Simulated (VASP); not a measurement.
# I: single point with PBE0

I:

```
I
1.0
     0.00000    2.36560    3.90984
     2.19225    0.00000    3.90984
     2.19225    2.36560    0.00000
I
1
Direct
  0.00000 0.00000 0.00000
```

```json
{
  "Program": "VASP 6.6.1",
  "Task": "single point",
  "Functional": "PBE0",
  "Potentials or basis": "VASP PAW PBE potentials, release 64 (I)",
  "Cutoff": "520 eV",
  "k mesh": "5 × 5 × 5",
  "Occupations": "fermi-dirac, width 0.05 eV",
  "Spin": "no spin polarisation"
}
```

The pressure is -1.2 GPa and the band gap on the k mesh is zero (an odd number of electrons rules out a gap without spin polarisation).

Stress tensor (GPa, compression positive):
```
-2.54  0.00  0.00
 0.00 -1.55  0.00
 0.00  0.00  0.43
```

Levels at points of the mesh, in eV from the Fermi level:
```tsv
k point	band 1	band 2	band 3	band 4	band 5	band 6	band 7	band 8
(0.00, 0.00, 0.00)	-15.01	-2.10	2.09	2.47	6.23	9.33	10.04	14.20
```

Run time: 21 min on 1 thread of Oxide Virtual Turin-like Processor (shared host), peak memory 0.15 GiB.

Caveat: the k points lie up to 0.42 Å⁻¹ apart, too coarse for converged energies and pressures of a metal; the PAW data sets were made with another functional, which shifts forces and pressure a little; spin-orbit coupling is left out, which moves the levels of the heavy elements; an odd number of electrons without spin polarisation forces a metal; a magnetic or distorted state may lie lower.
